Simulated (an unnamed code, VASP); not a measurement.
# PbSe: VASP beside the unnamed code

```xyz
2
Lattice="-0.1687 3.0671 3.0671 3.0671 -0.1687 3.0671 2.8984 2.8984 0.0000" Properties=species:S:1:pos:R:3 pbc="T T T"
Pb    0.0000    0.0000    0.0000
Se    2.8984    2.8984    3.0671
```

Change from the starting cell: engineering shear strain xy -0.1100, equal normal strain along x and y +0.0000.

Alike in both runs: task single point; functional PBE; dispersion D3(BJ); k mesh 10 × 10 × 10; occupations gaussian, width 0.03 eV; no spin polarisation.

|  | VASP | unnamed code |
| --- | --- | --- |
| version | VASP 6.6.1 | unnamed code |
| potentials or method | VASP PAW PBE potentials, release 64 (Pb_d, Se) | scalar-relativistic, plane waves, PAW |
| plane-wave cutoff (eV) | 520 | 420 |
| valence electrons in the cell | 20 | 30 |

|  | VASP | unnamed code | unnamed code less VASP |
| --- | --- | --- | --- |
| pressure (GPa) | -0.1 | -0.1 | +0.02 |
| traceless stress, the component that is largest in VASP (GPa) | 1.82 | 1.82 | -0.002 |

VASP's potentials hold 20 valence electrons a cell and the unnamed code's 30, so a difference there can come from the potentials and not from the codes.

Spin-orbit coupling is off throughout.

Cost of the runs:

|  | VASP | unnamed code |
| --- | --- | --- |
| wall time | not given | 5.2 s |
| run on | 1 core | 1 thread |
| processor | Intel Xeon 6975P-C (Granite Rapids) | Intel Xeon Platinum 8559C (Emerald Rapids) |
| launch command | `mpirun -np 1 vasp_std > vasp.out` | `dft run input.yaml --threads 1 --pin off --max-ram 2048MiB --backend cpu --events-out ev --progress --plain --runs-dir out` |

Each time is that of a single run on a shared host, so it is rough. A time includes anything else that the run computed. The unnamed code was a development build.
